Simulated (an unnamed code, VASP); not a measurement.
Two plane-wave programs on CuO

```
Cu O
1.0
     2.01322   -2.02115    0.00000
     2.01322    2.02115    0.00000
     0.00000    0.00000    5.04438
Cu O
2 2
Direct
  0.00000 0.50000 0.00000
  0.50000 0.00000 0.50000
  0.50000 0.50000 0.25000
  0.50000 0.50000 0.75000
```

Alike in both runs: functional LDA; k mesh 14 × 14 × 8; occupations gaussian, width 0.1 eV; no spin polarisation.

The unnamed code relaxed the structure, and its values are those at the end. VASP's run is a single point on that final structure, the one shown.

```csv
,VASP,unnamed code
version,VASP 6.6.1,unnamed code
potentials or method,"VASP PAW LDA potentials, release 64 (Cu, O)","scalar-relativistic, plane waves, PAW"
plane-wave cutoff (eV),520,420
valence electrons in the cell,34,50
```

```csv
,VASP,unnamed code,unnamed code less VASP
gap on the k mesh at the Fermi level (eV),none,none,-
pressure (GPa),1.1,0.0,-1.08
```

LDA's correlation is that of Perdew and Zunger in VASP and of Perdew and Wang (1992) in the unnamed code. A gap of «none» marks a metal or a gap that the smearing closes. VASP's potentials hold 34 valence electrons a cell and the unnamed code's 50, so a difference there can come from the potentials and not from the codes.

Cost of the runs:

|  | unnamed code | VASP |
| --- | --- | --- |
| wall time | 227 s | not given |
| run on | 1 thread | 1 core |
| processor | Arm Neoverse V1 | virtual AMD Turin |
| launch command | `dft run input.yaml --threads 1 --pin off --max-ram 2560MiB --backend cpu --events-out ev --progress --plain --runs-dir out` | `mpirun -np 1 vasp_std > vasp.out` |

Each time is that of a single run on a shared host, so it is rough. The unnamed code's time covers its whole relaxation, of 11 steps. The unnamed code was a development build. These times show the scale of the cost.
